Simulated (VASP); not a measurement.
A run of VASP 6.6.1 is set up as follows.

File INCAR:

```
PREC = Accurate
ENCUT = 520
EDIFF = 1E-7
ISMEAR = -1
SIGMA = 0.039
LREAL = Auto
LASPH = True
NELM = 80
ALGO = Normal
ISIF = 2
LWAVE = False
LCHARG = True
GGA = PE
LELF = True
LVHAR = True
NBANDS = 86
```

Contents of KPOINTS:

```
regular mesh
0
Gamma
  2 2 2
```

Contents of POSCAR:

```
InAs
1.0
    0.0000000000      5.6828672107      5.6828672107
    5.6828672107      0.0000000000      5.6828672107
    5.6828672107      5.6828672107      0.0000000000
In As
8 8
Direct
    0.0084876169      0.0042035119     -0.0082609708
   -0.0048731563     -0.0071642533      0.4942873722
    0.0068040478      0.4976875924      0.0017620507
   -0.0081036558      0.4983517818      0.5009045425
    0.4847478215      0.0115229685      0.0082089724
    0.4916008762      0.0024495557      0.4994548341
    0.5011318045      0.4936568806     -0.0024784144
    0.4990903174      0.4999942625      0.5056421158
    0.2591873865      0.2461105368      0.2509735750
    0.2553873681      0.2385903893      0.7571731558
    0.2428613847      0.7496691093      0.2612213069
    0.2475165173      0.7559466623      0.7462541958
    0.7506124711      0.2621403853      0.2503722060
    0.7546581402      0.2614998635      0.7433860133
    0.7442442069      0.7408672144      0.2719834799
    0.7524533552      0.7584966075      0.7239399316
```

Potentials or basis: VASP PAW PBE potentials, release 64 (In_d, As).

Launch:

```bash
$ cat potpaw_PBE.64/In_d/POTCAR potpaw_PBE.64/As/POTCAR > POTCAR
$ mpirun -np 1 vasp_std > vasp.out
```

Problem. Estimate the largest force.

Solution. 0.582 eV/Å.

Problem. Estimate the pressure.

Solution. 4.4 GPa.

Problem. What does it give for the band gap on the k mesh?

Solution. Zero (band 72 reaches 6.59 eV, above the bottom of band 73 at 6.54 eV).

Stress tensor (GPa, compression positive):
```
 4.29  0.24 -0.08
 0.24  4.20 -0.18
-0.08 -0.18  4.58
```

Caveat: the k points lie up to 0.48 Å⁻¹ apart; spin-orbit coupling is left out, which moves the levels of the heavy elements.

Cost: the PBE single point behind this (16 atoms in its input) took 7.6 min of wall time on one MPI rank of Intel Xeon Platinum 8259CL (Skylake/Cascade Lake). The host was shared, so the time is rough.
